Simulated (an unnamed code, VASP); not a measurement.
# KCl: VASP beside the unnamed code

The input INCAR:

```
  PREC = Accurate
  ENCUT = 500
  EDIFF = 1E-7
  ISMEAR = 0
  SIGMA = 0.02
  LREAL = False
  LASPH = True
  NELM = 120
  ALGO = Normal
  ISIF = 3
  LWAVE = False
  LCHARG = False
  GGA = PE
  IBRION = 2
  NSW = 80
  EDIFFG = -0.01
  GGA_COMPAT = False
  NELMIN = 4
```

File KPOINTS:

```
regular mesh
0
Gamma
  6 6 6
```

The input POSCAR:

```
KCl
1.0
    0.0000000000      3.1923129451      3.1923129451
    3.1923129451      0.0000000000      3.1923129451
    3.1923129451      3.1923129451      0.0000000000
K Cl
1 1
Direct
    0.0000000000      0.0000000000      0.0000000000
    0.5000000000      0.5000000000      0.5000000000
```

Input for the unnamed code:

```yaml
crystal:
  lattice:
    - [0.0, 3.1923129451, 3.1923129451]
    - [3.1923129451, 0.0, 3.1923129451]
    - [3.1923129451, 3.1923129451, 0.0]
  atoms:
    - { symbol: K, position: [0.0, 0.0, 0.0] }
    - { symbol: Cl, position: [0.5, 0.5, 0.5] }
basis:
  ecutwfc: 420
kpoints:
  mp_grid: { grid: [6, 6, 6] }
hamiltonian:
  xc: pbe
scf:
  occupations: { method: gaussian, width: 0.02 }
output:
  forces: true
  stress: true
  eigenvalues: true
relax:
  adjacent_minimum: "off"
  f_tol: 0.01
  max_steps: 60
  cell: { stress_tol: 0.1 }
```

Alike in both runs: task relaxation of cell and atoms; functional PBE; k mesh 6 × 6 × 6; occupations gaussian, width 0.02 eV; no spin polarisation.

|  | VASP | unnamed code |
| --- | --- | --- |
| version | VASP 6.6.1 | unnamed code |
| potentials or method | VASP PAW PBE potentials, release 64 (K_sv, Cl), cutoff 500 eV | scalar-relativistic, plane waves, PAW |
| valence electrons in the cell | 16 | 16 |

|  | VASP | unnamed code | unnamed code less VASP |
| --- | --- | --- | --- |
| gap on the k mesh at the Fermi level, each at its own relaxed structure (eV) | 5.04 | 5.04 | +0.002 |
| relaxed volume (Å³/atom) | 32.53 | 32.53 | 0.000 |
| relaxed cell length with the largest relative difference (Å) | 4.515 | 4.515 | 0.0000 |

Noted on VASP's run: the relaxation stopped at its first step, so nothing moved.

How long it took:

|  | VASP | unnamed code |
| --- | --- | --- |
| wall time | not given | 2.3 s |
| run on | 1 core | 1 thread |
| processor | Intel Xeon Platinum 8488C (Sapphire Rapids) | AMD EPYC 7R43 (Zen 3) |
| launch command | `mpirun -np 1 vasp_std > vasp.out` | `dft run input.yaml --threads 1 --pin off --max-ram 2560MiB --backend cpu --events-out ev --progress --plain --runs-dir out` |

Each run was timed once on a host shared with other jobs, which can slow it. The unnamed code's time covers its whole relaxation, of 2 steps. The unnamed code was a development build.
